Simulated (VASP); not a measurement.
# Si5Cl in VASP: single point with PBE+D3(BJ)

Aim: the single point of Si5Cl with PBE+D3(BJ).

Program: VASP 6.6.1. These are calculated values, not measurements. Logs are shortened: lines on timing, memory, paths and dates and some standing lists are left out, and cuts for length are marked.

## Step 1: The cell of the first run

The cell holds a slab with vacuum, 12 atoms: a = 3.834 Å, b = 3.834 Å, c = 31.463 Å, α = 90.00°, β = 90.00°, γ = 120.00°.

## Step 2: Single point, PBE+D3(BJ)

INCAR reads:

```
SYSTEM = Si5Cl
PREC = Accurate ; ENCUT = 400
EDIFF = 1E-6 ; ISMEAR = 0
SIGMA = 0.03 ; LREAL = .FALSE.
LASPH = .TRUE. ; NELM = 120
ALGO = Normal ; ISIF = 2
LWAVE = .FALSE. ; LCHARG = .TRUE.
LDIPOL = .TRUE. ; IDIPOL = 3
DIPOL = 0.5 0.5 0.500 ; GGA = PE
IVDW = 12 ; LELF = .TRUE.
LVHAR = .TRUE. ; LVACPOTAV = .TRUE.
NBANDS = 39 ; GGA_COMPAT = .FALSE.
NELMDL = -8
```

KPOINTS reads:

```
Automatic mesh
0
G
  9 9 1
  0 0 0
```

POSCAR reads:

```
Si5Cl
1.0
    3.8335630580     -0.0000000288      0.0000000000
   -1.9167815041      3.3199630096      0.0000000000
    0.0000000000      0.0000000000     31.4628490900
Si Cl
10 2
Direct
    0.0000000000      0.0000000000      0.2888743359
    0.6666666667      0.3333333333      0.3133841384
    0.6666666667      0.3333333333      0.3880794520
    0.3333333333      0.6666666667      0.4129835976
    0.3333333333      0.6666666667      0.4875753756
    0.0000000000      0.0000000000      0.5124256029
    0.0000000000      0.0000000000      0.5870167552
    0.6666666667      0.3333333333      0.6119211668
    0.6666666667      0.3333333333      0.6866160057
    0.3333333333      0.6666666667      0.7111259867
    0.3333333333      0.6666666667      0.7769598501
    0.0000000000      0.0000000000      0.2230409004
```

Potentials or basis: VASP PAW PBE potentials, release 64 (Si, Cl).

Launch:

```sh
cat potpaw_PBE.64/Si/POTCAR potpaw_PBE.64/Cl/POTCAR > POTCAR
mpirun -np 1 vasp_std > vasp.out
```

OUTCAR:

```text
SYSTEM = Si5Cl
   PREC = Accurate
   ENCUT = 400
   EDIFF = 1E-6
   ISMEAR = 0
   LREAL = .FALSE.
   LASPH = .TRUE.
   NELM = 120
   ISIF = 2
   GGA = PE
   IVDW = 12
   NELMDL = -8
 IVDW          = 12

 ion  position               nearest neighbor table
   1  0.000  0.000  0.289-  12 2.07   2 2.34   2 2.34   2 2.34
   2  0.667  0.333  0.313-   1 2.34   1 2.34   1 2.34   3 2.35
   3  0.667  0.333  0.388-   4 2.35   4 2.35   4 2.35   2 2.35
   4  0.333  0.667  0.413-   5 2.35   3 2.35   3 2.35   3 2.35
   5  0.333  0.667  0.488-   4 2.35   6 2.35   6 2.35   6 2.35
   6  0.000  0.000  0.512-   7 2.35   5 2.35   5 2.35   5 2.35
   7  0.000  0.000  0.587-   6 2.35   8 2.35   8 2.35   8 2.35
   8  0.667  0.333  0.612-   7 2.35   7 2.35   7 2.35   9 2.35
   9  0.667  0.333  0.687-  10 2.34  10 2.34  10 2.34   8 2.35
  10  0.333  0.667  0.711-  11 2.07   9 2.34   9 2.34   9 2.34
  11  0.333  0.667  0.777-  10 2.07
  12  0.000  0.000  0.223-   1 2.07

  LATTYP: Found a hexagonal cell.
 ALAT       =     3.8335630580
 C/A-ratio  =     8.2072079196

  Lattice vectors:

 A1 = (   3.8335630580,  -0.0000000288,   0.0000000000)
 A2 = (  -1.9167815041,   3.3199630096,   0.0000000000)
 A3 = (   0.0000000000,   0.0000000000,  31.4628490900)

Analysis of symmetry for initial positions (statically):
=====================================================================
 Subroutine PRICEL returns:
 Original cell was already a primitive cell.

 Routine SETGRP: Setting up the symmetry group for a
 hexagonal supercell.

 Subroutine GETGRP returns: Found 12 space group operations
 (whereof  6 operations were pure point group operations)
 out of a pool of 24 trial point group operations.

The static configuration has the point symmetry C_3v.
 The point group associated with its full space group is D_3d.

Analysis of symmetry for dynamics (positions and initial velocities):
=====================================================================
 Subroutine PRICEL returns:
 Original cell was already a primitive cell.

 Routine SETGRP: Setting up the symmetry group for a
 hexagonal supercell.

 Subroutine GETGRP returns: Found 12 space group operations
 (whereof  6 operations were pure point group operations)
 out of a pool of 24 trial point group operations.

The dynamic configuration has the point symmetry C_3v.
 The point group associated with its full space group is D_3d.

 Subroutine INISYM returns: Found 12 space group operations
 (whereof  6 operations are pure point group operations),
 and found     1 'primitive' translations

----------------------------------------------------------------------------------------

                                     Primitive cell

  volume of cell :     400.4367

  direct lattice vectors                    reciprocal lattice vectors
     3.833563058 -0.000000029  0.000000000     0.260853934  0.150604086  0.000000000
    -1.916781504  3.319963010  0.000000000     0.000000002  0.301208177  0.000000000
     0.000000000  0.000000000 31.462849090     0.000000000  0.000000000  0.031783517

  length of vectors
     3.833563058  3.833563058 31.462849090     0.301208177  0.301208177  0.031783517

  position of ions in fractional coordinates (direct lattice)
     0.000000000  0.000000000  0.288874336
     0.666666667  0.333333333  0.313384138
     0.666666667  0.333333333  0.388079452
     0.333333333  0.666666667  0.412983598
     0.333333333  0.666666667  0.487575376
     0.000000000  0.000000000  0.512425603
     0.000000000  0.000000000  0.587016755
     0.666666667  0.333333333  0.611921167
     0.666666667  0.333333333  0.686616006
     0.333333333  0.666666667  0.711125987
     0.333333333  0.666666667  0.776959850
     0.000000000  0.000000000  0.223040900

  ion indices of the primitive-cell ions
   primitive index   ion index
                 1           1
                 2           2
                 3           3
                 4           4
                 5           5
                 6           6
                 7           7
                 8           8
                 9           9
                10          10
                11          11
                12          12

----------------------------------------------------------------------------------------

 KPOINTS: Automatic mesh

Automatic generation of k-mesh.
 Grid dimensions read from file:
 generate k-points for:    9    9    1

 Generating k-lattice:

  Cartesian coordinates                     Fractional coordinates (reciprocal lattice)
     0.028983770  0.016733787  0.000000000     0.111111111  0.000000000  0.000000000
     0.000000000  0.033467575  0.000000000     0.000000000  0.111111111  0.000000000
     0.000000000  0.000000000  0.031783517     0.000000000  0.000000000  1.000000000

  Length of vectors
     0.033467575  0.033467575  0.031783517

  Shift w.r.t. Gamma in fractional coordinates (k-lattice)
     0.000000000  0.000000000  0.000000000

 Subroutine IBZKPT returns following result:
 ===========================================

 Found     12 irreducible k-points:

 Following reciprocal coordinates:
            Coordinates               Weight
  0.000000  0.000000  0.000000      1.000000
  0.111111 -0.000000  0.000000      6.000000
  0.222222 -0.000000  0.000000      6.000000
  0.333333  0.000000  0.000000      6.000000
  0.444444 -0.000000  0.000000      6.000000
  0.111111  0.111111  0.000000      6.000000
  0.222222  0.111111  0.000000     12.000000
  0.333333  0.111111  0.000000     12.000000
  0.444444  0.111111  0.000000      6.000000
  0.222222  0.222222  0.000000      6.000000
  0.333333  0.222222  0.000000     12.000000
  0.333333  0.333333  0.000000      2.000000
   k-points           NKPTS =     12   k-points in BZ     NKDIM =     12   number of bands    NBANDS=     39
   number of dos      NEDOS =    301   number of ions     NIONS =     12
   total plane-waves  NPLWV = 164640
   dimension x,y,z NGX =    28 NGY =   28 NGZ =  210
   dimension x,y,z NGXF=    56 NGYF=   56 NGZF=  420
   ions per type =              10   2
   NGX,Y,Z   is equivalent  to a cutoff of  12.14, 12.14, 11.10 a.u.
   NGXF,Y,Z  is equivalent  to a cutoff of  24.28, 24.28, 22.19 a.u.
 SYSTEM =  Si5Cl
   PREC   = accura    normal or accurate (medium, high low for compatibility)
   ISTART =      0    job   : 0-new  1-cont  2-samecut
   ICHARG =      2    charge: 1-file 2-atom 10-const
   ISPIN  =      1    spin polarized calculation?
   LNONCOLLINEAR =      F non collinear calculations
   LSORBIT =      F    spin-orbit coupling
   LASPH  =      T    aspherical Exc in radial PAW
   ENCUT  =  400.0 eV  29.40 Ry    5.42 a.u.   6.25  6.25 51.31*2*pi/ulx,y,z
   NELM   =    120;   NELMIN=  2; NELMDL= -8     # of ELM steps
   EDIFF  = 0.1E-05   stopping-criterion for ELM
   LREAL  =      F    real-space projection
   EDIFFG = 0.1E-04   stopping-criterion for IOM
   NSW    =      0    number of steps for IOM
   IBRION =     -1    ionic relax: 0-MD 1-quasi-New 2-CG
   NFREE  =      0    steps in history (QN), initial steepest desc. (CG)
   ISIF   =      2    stress and relaxation
   ISYM   =      2    0-nonsym 1-usesym 2-fastsym
   POTIM  = 0.5000    time-step for ionic-motion
   TEBEG  =    0.0;   TEEND  =   0.0 temperature during run
   PSTRESS=    0.0 pullay stress
   NELECT =      54.0000    total number of electrons
   NUPDOWN=      -1.0000    fix difference up-down
   EMIN   =  10.00;   EMAX   =-10.00  energy-range for DOS
   EFERMI =   0.00;   METHOD = LEGACY
   ISMEAR =     0;   SIGMA  =   0.03  broadening in eV -4-tet -1-fermi 0-gaus
   EFERMI_NEDOS =   21; number of points for ismear=-14 and -15
   IALGO  =     38    algorithm
   IMIX   =      4    mixing-type and parameters
     AMIX     =   0.40;   BMIX     =  1.00
     AMIX_MAG =   1.60;   BMIX_MAG =  1.00
  volume/ion in A,a.u.               =      33.37       225.19
  Fermi-wavevector in a.u.,A,eV,Ry     =   0.839514  1.586452  9.589173  0.704784
  Thomas-Fermi vector in A             =   1.953745
   LORBIT       =      0    0 simple, 1 ext, 2 COOP (PROOUT), +10 PAW based schemes
   GGA     = PE    functional components
   LHFCALC =     F    Hartree Fock is set to
   AEXX    =    0.0000 exact exchange contribution
   IVDW    =    12    specifies the selected vdW correction
   LEPSILON=     F    determine dielectric tensor
   LRPA    =     F    only Hartree local field effects (RPA)
 non-spin polarized calculation
 Gauss-broadening in eV      SIGMA  =   0.03
  energy-cutoff  :      400.00
  volume of cell :      400.44
 maximum number of plane-waves:      7303
 NGX is ok and might be reduce to    28
   NGX = 13   NGY = 13   NGZ =103

 dipolmoment           0.000000      0.000000     -0.000000 electrons x Angstroem

 number of electron      54.0000002 magnetization

 dipolmoment           0.000000      0.000000      0.000174 electrons x Angstroem

 Free energy of the ion-electron system (eV)
  ---------------------------------------------------
  ext. energy  EPLUGINS =         0.00000000
  ---------------------------------------------------
  free energy    TOTEN  =       -60.60900033 eV

  energy without entropy =      -60.60900033  energy(sigma->0) =      -60.60900033

 E-fermi :   1.1408     XC(G=0):  -6.0552

 val. band max:        0.9499027037   @ k =   0.0000   0.0000   0.0000
 cond. band min:       1.7265128178   @ k =   0.4444  -0.0000   0.0000
 fundamental gap:      0.7766101141
 Fermi energy:         1.1407551145

 k-point     1 :       0.0000    0.0000    0.0000
  band No.  band energies     occupation
      1     -14.8118      2.00000
      2     -14.8093      2.00000
      3     -10.9235      2.00000
      4     -10.5598      2.00000
      5     -10.0088      2.00000
      6      -9.3801      2.00000
[... 31 lines left out ...]
     38       4.3423      0.00000
     39       4.3845      0.00000
[... 460 lines left out ...]
     38       6.8210      0.00000
     39       6.8954      0.00000

------------------------ aborting loop because EDIFF is reached ----------------------------------------

 Edisp (eV)   -3.22370

 E8    (eV) :    -1.3358

  FORCE on cell =-STRESS in cart. coord.  units (eV):
  Direction    XX          YY          ZZ          XY          YZ          ZX
  --------------------------------------------------------------------------------------
  -------------------------------------------------------------------------------------
  Total       0.45689     0.45689    -0.34956    -0.00000     0.00000    -0.00000
  in kB       1.82807     1.82807    -1.39861    -0.00000     0.00000    -0.00000
  external pressure =        0.75 kB  Pullay stress =        0.00 kB

 VOLUME and BASIS-vectors are now :
 -----------------------------------------------------------------------------
  energy-cutoff  :      400.00
  volume of cell :      400.44
      direct lattice vectors                 reciprocal lattice vectors
     3.833563058 -0.000000029  0.000000000     0.260853934  0.150604086  0.000000000
    -1.916781504  3.319963010  0.000000000     0.000000002  0.301208177  0.000000000
     0.000000000  0.000000000 31.462849090     0.000000000  0.000000000  0.031783517

 POSITION                                       TOTAL-FORCE (eV/Angst)
 -----------------------------------------------------------------------------------
      0.00000      0.00000      9.08881        -0.000000     -0.000000     -0.046620
      1.91678      1.10665      9.85996        -0.000000     -0.000000      0.000760
      1.91678      1.10665     12.21009         0.000000      0.000000      0.003549
      0.00000      2.21331     12.99364        -0.000000      0.000000      0.000568
      0.00000      2.21331     15.34051         0.000000      0.000000     -0.002042
      0.00000      0.00000     16.12237         0.000000     -0.000000      0.002042
      0.00000      0.00000     18.46922         0.000000     -0.000000     -0.000568
      1.91678      1.10665     19.25278        -0.000000     -0.000000     -0.003549
      1.91678      1.10665     21.60290         0.000000      0.000000     -0.000760
      0.00000      2.21331     22.37405         0.000000      0.000000      0.046620
      0.00000      2.21331     24.44537        -0.000000      0.000000     -0.048155
      0.00000      0.00000      7.01750         0.000000     -0.000000      0.048155
 -----------------------------------------------------------------------------------
    total drift:                                0.000000     -0.000000      0.008074

  FREE ENERGIE OF THE ION-ELECTRON SYSTEM (eV)
  ---------------------------------------------------
  free  energy   TOTEN  =       -63.8326970251 eV

  energy  without entropy=      -63.8326970251  energy(sigma->0) =      -63.83269703

 vacuum level on the upper side and lower side of the slab         6.646         6.643
```

Wall time 6.1 min (1 thread of Intel Xeon 8481C, shared host); peak memory 0.44 GiB.

What came out:

```
Free energy                : -63.8327 eV
Largest force              : 0.048 eV/Å
Band gap on the k mesh     : 0.78 eV (least direct gap 1.58 eV)
Dispersion energy per atom : -0.269 eV
```

Forces on the atoms (eV/Å):
```
Si   0.000  0.000 -0.047
Si   0.000  0.000  0.001
Si   0.000  0.000  0.004
Si   0.000  0.000  0.001
Si   0.000  0.000 -0.002
Si   0.000  0.000  0.002
Si   0.000  0.000 -0.001
Si   0.000  0.000 -0.004
Si   0.000  0.000 -0.001
Si   0.000  0.000  0.047
Cl   0.000  0.000 -0.048
Cl   0.000  0.000  0.048
```
